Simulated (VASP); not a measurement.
# SnSe (NiAs type) (P6_3/mmc) in VASP: relaxation of cell and atoms with PBE

Aim: the relaxation of cell and atoms of SnSe (NiAs type) with PBE.

Program: VASP 6.6.1. These are calculated values, not measurements. Logs are shortened: lines on timing, memory, paths and dates and some standing lists are left out, and cuts for length are marked.

## Step 1: The cell of the first run

The structure is hexagonal, space group P6_3/mmc (No. 194). Conventional cell: a = 4.148 Å, b = 4.148 Å, c = 6.429 Å, α = 90.00°, β = 90.00°, γ = 120.00°. Sn (site symmetry -3m) has 6 Se at 2.88 Å and 2 Sn at 3.21 Å within 3.8 Å. Se (site symmetry -6m2) has 6 Sn at 2.88 Å within 3.8 Å.

## Step 2: Relaxation of cell and atoms, PBE, target pressure 10 GPa, at which the enthalpy is minimised

INCAR reads:

```
PREC = Accurate ; ENCUT = 500
EDIFF = 1E-7 ; ISMEAR = -1
SIGMA = 0.1 ; LREAL = F
LASPH = T ; NELM = 120
ALGO = Normal ; ISIF = 3
LWAVE = F ; LCHARG = F
GGA = PE ; IBRION = 2
NSW = 60 ; EDIFFG = -0.005
PSTRESS = 100.0 ; GGA_COMPAT = F
NELMIN = 4 ; KPAR = 8
```

KPOINTS reads:

```
regular mesh
0
Gamma
  10 10 6
```

POSCAR reads:

```
SnSe
1.0
    4.1476573733      0.0000000000      0.0000000000
   -2.0738286867      3.5919766515      0.0000000000
    0.0000000000      0.0000000000      6.4288689286
Sn Se
2 2
Direct
    0.0000000000      0.0000000000      0.0000000000
    0.0000000000      0.0000000000      0.5000000000
    0.3333333333      0.6666666667      0.2500000000
    0.6666666667      0.3333333333      0.7500000000
```

Potentials or basis: VASP PAW PBE potentials, release 64 (Sn_d, Se).

On the command line:

```console
> cat potpaw_PBE.64/Sn_d/POTCAR potpaw_PBE.64/Se/POTCAR > POTCAR
> mpirun -np 8 vasp_std > vasp.out
```

OUTCAR:

```text
PREC = Accurate
   ENCUT = 500
   EDIFF = 1E-7
   ISMEAR = -1
   LREAL = F
   LASPH = T
   NELM = 120
   ISIF = 3
   GGA = PE
   IBRION = 2
   NSW = 60
   EDIFFG = -0.005
   PSTRESS = 100.0
   NELMIN = 4

 ion  position               nearest neighbor table
   1  0.000  0.000  0.000-   3 2.88   4 2.88   4 2.88   3 2.88   4 2.88   3 2.88   2 3.21   2 3.21

   2  0.000  0.000  0.500-   3 2.88   4 2.88   4 2.88   3 2.88   4 2.88   3 2.88   1 3.21   1 3.21

   3  0.333  0.667  0.250-   1 2.88   2 2.88   1 2.88   2 2.88   1 2.88   2 2.88
   4  0.667  0.333  0.750-   1 2.88   2 2.88   1 2.88   2 2.88   1 2.88   2 2.88

  LATTYP: Found a hexagonal cell.
 ALAT       =     4.1476573733
 C/A-ratio  =     1.5500000000

  Lattice vectors:

 A1 = (   4.1476573733,   0.0000000000,   0.0000000000)
 A2 = (  -2.0738286867,   3.5919766515,   0.0000000000)
 A3 = (   0.0000000000,   0.0000000000,   6.4288689286)

Analysis of symmetry for initial positions (statically):
=====================================================================
 Subroutine PRICEL returns:
 Original cell was already a primitive cell.

 Routine SETGRP: Setting up the symmetry group for a
 hexagonal supercell.

 Subroutine GETGRP returns: Found 24 space group operations
 (whereof 12 operations were pure point group operations)
 out of a pool of 24 trial point group operations.

The static configuration has the point symmetry D_3d.
 The point group associated with its full space group is D_6h.

Analysis of symmetry for dynamics (positions and initial velocities):
=====================================================================
 Subroutine PRICEL returns:
 Original cell was already a primitive cell.

 Routine SETGRP: Setting up the symmetry group for a
 hexagonal supercell.

 Subroutine GETGRP returns: Found 24 space group operations
 (whereof 12 operations were pure point group operations)
 out of a pool of 24 trial point group operations.

The dynamic configuration has the point symmetry D_3d.
 The point group associated with its full space group is D_6h.

 Subroutine INISYM returns: Found 24 space group operations
 (whereof 12 operations are pure point group operations),
 and found     1 'primitive' translations

----------------------------------------------------------------------------------------

                                     Primitive cell

  volume of cell :      95.7791

  direct lattice vectors                    reciprocal lattice vectors
     4.147657373  0.000000000  0.000000000     0.241099954  0.139199123  0.000000000
    -2.073828687  3.591976652  0.000000000     0.000000000  0.278398246  0.000000000
     0.000000000  0.000000000  6.428868929     0.000000000  0.000000000  0.155548357

  length of vectors
     4.147657373  4.147657373  6.428868929     0.278398246  0.278398246  0.155548357

  position of ions in fractional coordinates (direct lattice)
     0.000000000  0.000000000  0.000000000
     0.000000000  0.000000000  0.500000000
     0.333333333  0.666666667  0.250000000
     0.666666667  0.333333333  0.750000000

  ion indices of the primitive-cell ions
   primitive index   ion index
                 1           1
                 2           2
                 3           3
                 4           4

----------------------------------------------------------------------------------------

 KPOINTS: regular mesh

Automatic generation of k-mesh.
 Grid dimensions read from file:
 generate k-points for:   10   10    6

 Generating k-lattice:

  Cartesian coordinates                     Fractional coordinates (reciprocal lattice)
     0.024109995  0.013919912  0.000000000     0.100000000  0.000000000  0.000000000
     0.000000000  0.027839825  0.000000000     0.000000000  0.100000000  0.000000000
     0.000000000  0.000000000  0.025924726     0.000000000  0.000000000  0.166666667

  Length of vectors
     0.027839825  0.027839825  0.025924726

  Shift w.r.t. Gamma in fractional coordinates (k-lattice)
     0.000000000  0.000000000  0.000000000

 Subroutine IBZKPT returns following result:
 ===========================================

 Found     56 irreducible k-points:

 Following reciprocal coordinates:
            Coordinates               Weight
  0.000000  0.000000  0.000000      1.000000
  0.100000  0.000000  0.000000      6.000000
  0.200000  0.000000  0.000000      6.000000
  0.300000  0.000000  0.000000      6.000000
  0.400000 -0.000000  0.000000      6.000000
  0.500000  0.000000  0.000000      3.000000
[... 16 lines left out ...]
  0.300000  0.100000  0.166667     24.000000
  0.400000  0.100000  0.166667     24.000000
 [... further k-points ...]
   k-points           NKPTS =     56   k-points in BZ     NKDIM =     56   number of bands    NBANDS=     24
   number of dos      NEDOS =    301   number of ions     NIONS =      4
   total plane-waves  NPLWV =  43200
   dimension x,y,z NGX =    30 NGY =   30 NGZ =   48
   dimension x,y,z NGXF=    60 NGYF=   60 NGZF=   96
   ions per type =               2   2
   NGX,Y,Z   is equivalent  to a cutoff of  12.02, 12.02, 12.41 a.u.
   NGXF,Y,Z  is equivalent  to a cutoff of  24.05, 24.05, 24.82 a.u.
 SYSTEM =  unknown system
   PREC   = accura    normal or accurate (medium, high low for compatibility)
   ISTART =      0    job   : 0-new  1-cont  2-samecut
   ICHARG =      2    charge: 1-file 2-atom 10-const
   ISPIN  =      1    spin polarized calculation?
   LNONCOLLINEAR =      F non collinear calculations
   LSORBIT =      F    spin-orbit coupling
   LASPH  =      T    aspherical Exc in radial PAW
   ENCUT  =  500.0 eV  36.75 Ry    6.06 a.u.   7.56  7.56 11.72*2*pi/ulx,y,z
   NELM   =    120;   NELMIN=  4; NELMDL= -5     # of ELM steps
   EDIFF  = 0.1E-06   stopping-criterion for ELM
   LREAL  =      F    real-space projection
   EDIFFG = -.5E-02   stopping-criterion for IOM
   NSW    =     60    number of steps for IOM
   IBRION =      2    ionic relax: 0-MD 1-quasi-New 2-CG
   NFREE  =      1    steps in history (QN), initial steepest desc. (CG)
   ISIF   =      3    stress and relaxation
   ISYM   =      2    0-nonsym 1-usesym 2-fastsym
   POTIM  = 0.5000    time-step for ionic-motion
   TEBEG  =    0.0;   TEEND  =   0.0 temperature during run
   PSTRESS=  100.0 pullay stress
   NELECT =      40.0000    total number of electrons
   NUPDOWN=      -1.0000    fix difference up-down
   EMIN   =  10.00;   EMAX   =-10.00  energy-range for DOS
   EFERMI =   0.00;   METHOD = LEGACY
   ISMEAR =    -1;   SIGMA  =   0.10  broadening in eV -4-tet -1-fermi 0-gaus
   EFERMI_NEDOS =   21; number of points for ismear=-14 and -15
   IALGO  =     38    algorithm
   IMIX   =      4    mixing-type and parameters
     AMIX     =   0.40;   BMIX     =  1.00
     AMIX_MAG =   1.60;   BMIX_MAG =  1.00
  volume/ion in A,a.u.               =      23.94       161.59
  Fermi-wavevector in a.u.,A,eV,Ry     =   1.223689  2.312438 20.373576  1.497416
  Thomas-Fermi vector in A             =   2.358791
   LORBIT       =      0    0 simple, 1 ext, 2 COOP (PROOUT), +10 PAW based schemes
   GGA     = PE    functional components
   LHFCALC =     F    Hartree Fock is set to
   AEXX    =    0.0000 exact exchange contribution
   IVDW    =     0    specifies the selected vdW correction
   LEPSILON=     F    determine dielectric tensor
   LRPA    =     F    only Hartree local field effects (RPA)
 conjugate gradient relaxation of ions
 non-spin polarized calculation
  energy-cutoff  :      500.00
  volume of cell :       95.78
 maximum number of plane-waves:      2458
   NGX = 15   NGY = 15   NGZ = 23

--------------------------------------- Ionic step        1  -------------------------------------------

 number of electron      40.0000028 magnetization

 Free energy of the ion-electron system (eV)
  ---------------------------------------------------
  ext. energy  EPLUGINS =         0.00000000
  ---------------------------------------------------
  free energy    TOTEN  =       -15.42519627 eV

  energy without entropy =      -15.39054883  energy(sigma->0) =      -15.40787255

------------------------ aborting loop because EDIFF is reached ----------------------------------------

  FORCE on cell =-STRESS in cart. coord.  units (eV):
  Direction    XX          YY          ZZ          XY          YZ          ZX
  --------------------------------------------------------------------------------------
  -------------------------------------------------------------------------------------
  Total        6.4482564      6.4482564      9.4330225     -0.0000000      0.0000000      0.0000000
  in kB      107.8653438    107.8653438    157.7940063     -0.0000000      0.0000000      0.0000000
  external PRESSURE =      24.5082313 kB  Pullay stress =     100.0000000 kB
[... 103 lines left out ...]
  energy  without entropy=      -15.7553312236  energy(sigma->0) =      -15.77072223

  enthalpy is  TOTEN    =        -9.5139152429 eV   P V=        6.2721979966

 E-fermi :   7.0181     XC(G=0):  -9.9860

 val. band max:        6.9819268957   @ k =   0.3000   0.0000   0.0000
 cond. band min:       7.0356032101   @ k =   0.3000   0.3000   0.5000
 fundamental gap:      0.0536763144
 Fermi energy:         7.0181416889

 k-point     1 :       0.0000    0.0000    0.0000
  band No.  band energies     occupation
      1     -15.1083      2.00000
      2     -15.0608      2.00000
      3     -15.0608      2.00000
      4     -15.0368      2.00000
      5     -15.0368      2.00000
      6     -15.0363      2.00000
[... 637 lines left out ...]
     23       9.1898      0.00000
     24      10.5330      0.00000

 [... further k-points ...]

[... ionic steps 4 to 10 ...]

--------------------------------------- Ionic step       11  -------------------------------------------

 number of electron      39.9999988 magnetization

------------------------ aborting loop because EDIFF is reached ----------------------------------------
[... 75 lines left out ...]
--------------------------------------- Ionic step       13  -------------------------------------------

 number of electron      39.9999995 magnetization

 Free energy of the ion-electron system (eV)
  ---------------------------------------------------
  ext. energy  EPLUGINS =         0.00000000
  ---------------------------------------------------
  free energy    TOTEN  =       -15.65058802 eV

  energy without entropy =      -15.61227645  energy(sigma->0) =      -15.63143223

 E-fermi :   7.5206     XC(G=0): -10.3502

 val. band max:        7.4920834970   @ k =   0.4000  -0.0000   0.0000
 cond. band min:       7.5266447412   @ k =   0.1000   0.1000   0.1667
 fundamental gap:      0.0345612443
 Fermi energy:         7.5206358848

 k-point     1 :       0.0000    0.0000    0.0000
  band No.  band energies     occupation
      1     -14.3845      2.00000
      2     -14.3674      2.00000
      3     -14.3674      2.00000
      4     -14.3614      2.00000
      5     -14.3614      2.00000
      6     -14.3390      2.00000
[... 637 lines left out ...]
     23       9.5501      0.00000
     24      11.1441      0.00000

 [... further k-points ...]

------------------------ aborting loop because EDIFF is reached ----------------------------------------

  FORCE on cell =-STRESS in cart. coord.  units (eV):
  Direction    XX          YY          ZZ          XY          YZ          ZX
  --------------------------------------------------------------------------------------
  -------------------------------------------------------------------------------------
  Total        5.8514160      5.8514160      5.8424163     -0.0000000      0.0000000      0.0000000
  in kB      100.1632142    100.1632142    100.0091592     -0.0000000      0.0000000      0.0000000
  external PRESSURE =       0.1118625 kB  Pullay stress =     100.0000000 kB
[... 23 lines left out ...]
  energy  without entropy=      -15.6122764474  energy(sigma->0) =      -15.63143223

  enthalpy is  TOTEN    =        -9.8087067922 eV   P V=        5.8418812271

 reached required accuracy - stopping structural energy minimisation
```

It took 2.2 min on 8 MPI ranks of AMD EPYC 7R43 (Zen 3), shared host; peak memory 0.29 GiB.

Results:

```
Free energy                                                : -15.6506 eV
Relaxed volume                                             : 23.40 Å³/atom
Relaxed cell                                               : a = 3.757 Å, b = 3.757 Å, c = 7.658 Å, α = 90.00°, β = 90.00°, γ = 120.00°
Space group after relaxing (to 0.1 Å)                      : P6_3/mmc (No. 194)
Energy change on relaxing (the run minimises the enthalpy) : -56.3 meV/atom
Ionic steps                                                : 13
Pressure after relaxing                                    : 10.0 GPa
Band gap on the k mesh                                     : zero (bands 20 and 21 overlap by 1.76 eV)
```

The path:
```tsv
step	energy change (eV)	largest force (eV/Å)	pressure (GPa)	volume (Å³)
1	0.0000	0.0000	12.45	95.78
2	-0.3862	0.0000	7.85	100.90
3	-0.3609	0.0000	8.17	100.49
4	-0.4038	0.0000	8.37	99.87
5	-0.4141	0.0000	8.36	97.12
6	0.7937	0.0000	9.76	88.25
7	-0.3860	0.0000	8.23	96.43
8	-0.3715	0.0000	8.17	96.16
9	0.0296	0.0000	13.98	90.29
10	-0.2580	0.0000	9.97	94.15
11	-0.2555	0.0000	10.01	94.11
12	-0.2442	0.0000	10.00	93.91
13	-0.2254	0.0000	10.01	93.60
```

Final structure:
```
Sn Se
1.0
     3.75674    0.00000    0.00000
    -1.87837    3.25343    0.00000
     0.00000    0.00000    7.65793
Sn Se
2 2
Direct
  0.00000 0.00000 0.00000
  0.00000 0.00000 0.50000
  0.33333 0.66667 0.25000
  0.66667 0.33333 0.75000
```

Caveat: the cell is relaxed towards a set pressure, so the run minimises the enthalpy, not the energy; a cell axis changed by over 15 % at a fixed basis, so the end point is rough; spin-orbit coupling is left out, which moves the levels of the heavy elements.

The gap in the log of VASP goes by the Fermi energy; the results here count the filled bands.